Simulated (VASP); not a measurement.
Input of a VASP 6.6.1 run:

INCAR

```
  ALGO = Fast
  EDIFF = 1E-6
  ENCUT = 520
  GGA = PS
  ISIF = 2
  ISMEAR = 0
  LASPH = True
  LCHARG = False
  LREAL = False
  LWAVE = False
  NBANDS = 15
  NELM = 100
  PREC = Accurate
  SIGMA = 0.05
```

File KPOINTS:

```
k-points
0
Gamma
  8 8 8
```

POSCAR

```
RaTe
1.0
    0.0000000000      4.0938541671      4.0938541671
    4.0938541671      0.0000000000      4.0938541671
    4.0938541671      4.0938541671      0.0000000000
Ra Te
1 1
Direct
    0.0000000000      0.0000000000      0.0000000000
    0.2500000000      0.2500000000      0.2500000000
```

Potentials or basis: VASP PAW PBE potentials, release 64 (Ra_sv, Te).

Launch:

```console
$ cat potpaw_PBE.64/Ra_sv/POTCAR potpaw_PBE.64/Te/POTCAR > POTCAR
$ mpirun -np 1 vasp_std > vasp.out
```

Question: What does it give for the band gap on the k mesh?

Answer: 1.94 eV (least direct gap 2.34 eV).

Question: What does it give for the pressure?

Answer: -1.5 GPa.

Caveat: the PAW data sets were made with another functional, which shifts forces and pressure a little; spin-orbit coupling is left out, which moves the levels of the heavy elements. A k mesh can miss the band edges.

Cost: the PBEsol single point behind this (2 atoms in its input) took 91 s (wall time) on one MPI rank of Intel Xeon Platinum 8488C (Sapphire Rapids). The host was shared with other jobs, which can slow a run.
